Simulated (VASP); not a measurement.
Set up this calculation in VASP 6.6.1, as the native input.

- Task: single point
- Functional: PBEsol
- Potentials or basis: VASP PAW PBE potentials, release 64 (Ti_sv, N)
- Cutoff: 600 eV
- k mesh: 18 × 18 × 18
- Occupations: gaussian, width 0.1 eV
- Spin: no spin polarisation
- Dipole correction: no
- Further INCAR settings: ALGO = Normal; EDIFF = 1e-06; NBANDS = 16

The structure of TiN lies in POSCAR:

```
TiN
1.0
    0.0000000000      2.1019444409      2.1019444409
    2.1019444409      0.0000000000      2.1019444409
    2.1019444409      2.1019444409      0.0000000000
Ti N
1 1
Direct
    0.0000000000      0.0000000000      0.0000000000
    0.5000000000      0.5000000000      0.5000000000
```

These files were run (other wordings do the same):

INCAR

```
SYSTEM = TiN
PREC = Accurate ; ENCUT = 600
EDIFF = 1E-6 ; ISMEAR = 0
SIGMA = 0.1 ; LREAL = .False.
LASPH = .True. ; NELM = 120
ALGO = Normal ; ISIF = 2
LWAVE = .False. ; LCHARG = .True.
GGA = PS ; LELF = .True.
LVHAR = .True. ; NBANDS = 16
GGA_COMPAT = .False.
```

KPOINTS

```
regular mesh
0
Gamma
  18 18 18
  0 0 0
```

Potentials or basis: VASP PAW PBE potentials, release 64 (Ti_sv, N).

Run with:

```sh
$ cat potpaw_PBE.64/Ti_sv/POTCAR potpaw_PBE.64/N/POTCAR > POTCAR
$ mpirun -np 1 vasp_std > vasp.out
```

It gave:

- Pressure: 0.3 GPa
- Band gap on the k mesh: zero (an odd number of electrons rules out a gap without spin polarisation)

Caveat: the PAW data sets were made with another functional, which shifts forces and pressure a little; an odd number of electrons without spin polarisation forces a metal; a magnetic or distorted state may lie lower.

Run time: 48 s on 1 thread of Intel Xeon 8481C, with other jobs on the host, peak memory 0.19 GiB.
